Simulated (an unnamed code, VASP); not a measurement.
**Two plane-wave programs on La**

Contents of INCAR:

```
SYSTEM = La
PREC     = Accurate       ! precision mode
ENCUT    = 500            ! plane-wave cutoff, eV
EDIFF    = 1E-6           ! SCF threshold, eV
ISMEAR   = 0              ! smearing method
SIGMA    = 0.05           ! smearing width, eV
LREAL    = .False.        ! projectors in reciprocal space
LASPH    = .True.         ! aspherical terms in the spheres
NELM     = 200            ! most SCF steps
ALGO     = Normal         ! electronic algorithm
ISIF     = 2              ! what is computed and relaxed
LWAVE    = .False.        ! write WAVECAR
LCHARG   = .True.         ! write CHGCAR
GGA      = PE             ! functional
LELF     = .True.         ! ELF
LVHAR    = .True.       
NBANDS   = 12             ! bands
GGA_COMPAT= .False.      
LMAXMIX  = 6              ! l up to which the mixer works
```

KPOINTS

```
regular mesh
0
Gamma
  14 14 14
  0 0 0
```

Contents of POSCAR:

```
La
1.0
    0.0000000000      2.6525364347      2.6525364347
    2.6525364347      0.0000000000      2.6525364347
    2.6525364347      2.6525364347      0.0000000000
La
1
Direct
    0.0000000000      0.0000000000      0.0000000000
```

Input for the unnamed code:

```yaml
crystal:
  lattice:
    - [0.0, 2.6525364347, 2.6525364347]
    - [2.6525364347, 0.0, 2.6525364347]
    - [2.6525364347, 2.6525364347, 0.0]
  atoms:
    - { symbol: La, position: [0.0, 0.0, 0.0] }
basis:
  ecutwfc: 600
  ecutrho_ratio: 5
kpoints:
  mp_grid: { grid: [14, 14, 14] }
hamiltonian:
  xc: pbe
scf:
  occupations: { method: gaussian, width: 0.05 }
output:
  forces: true
  stress: true
  eigenvalues: true
```

Alike in both runs: task single point; functional PBE; k mesh 14 × 14 × 14; occupations gaussian, width 0.05 eV; no spin polarisation.

|  | VASP | unnamed code |
| --- | --- | --- |
| version | VASP 6.6.1 | unnamed code |
| potentials or method | VASP PAW PBE potentials, release 64 (La) | scalar-relativistic, plane waves, PAW |
| plane-wave cutoff (eV) | 500 | 600 |
| valence electrons in the cell | 11 | 11 |

|  | VASP | unnamed code | unnamed code less VASP |
| --- | --- | --- | --- |
| gap on the k mesh at the Fermi level (eV) | none | none | - |
| pressure (GPa) | -0.2 | -0.2 | 0.00 |

A gap of «none» marks a metal or a gap that the smearing closes.

Neither program's run includes spin-orbit coupling.
